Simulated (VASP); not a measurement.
Crystal: SiS2.

```
S Si
1.0
    -2.77961    2.77961    4.33698
     2.77961   -2.77961    4.33698
     2.77961    2.77961   -4.33698
S Si
4 2
Direct
  0.65799 0.62500 0.53299
  0.37500 0.90799 0.03299
  0.87500 0.34201 0.96701
  0.09201 0.12500 0.46701
  0.00000 0.00000 0.00000
  0.75000 0.25000 0.50000
```

Base run:

- Program: VASP 6.6.1
- Functional: PBEsol
- Potentials or basis: VASP PAW PBE potentials, release 64 (S, Si)
- Cutoff: 500 eV
- k mesh: 4 × 4 × 4
- Occupations: gaussian, width 0.01 eV
- Spin: no spin polarisation

Its results: band gap on the k mesh 3.23 eV (least direct gap 3.23 eV); pressure 0.0 GPa.

Question: The run is repeated on the same cell with these changes: functional from PBEsol to r2SCAN; cutoff from 500 eV to 550 eV; k mesh from 4 × 4 × 4 to 6 × 6 × 6. What comes out?

Answer: Band gap on the k mesh 3.57 eV (least direct gap 3.72 eV); pressure 0.0 GPa.

Several settings changed at once.

Caveats: the PAW data sets were made with another functional, which shifts forces and pressure a little.

A k mesh can miss the band edges.

Wall time of the runs with 6 atoms in the input: PBEsol single point, 90 s; r2SCAN single point, 16 min. They ran on one MPI rank of Intel Xeon 8259CL. Launch command: `mpirun -np 1 vasp_std > vasp.out`. This isn't a like-for-like benchmark. The hosts were shared with other jobs, which can slow a run.
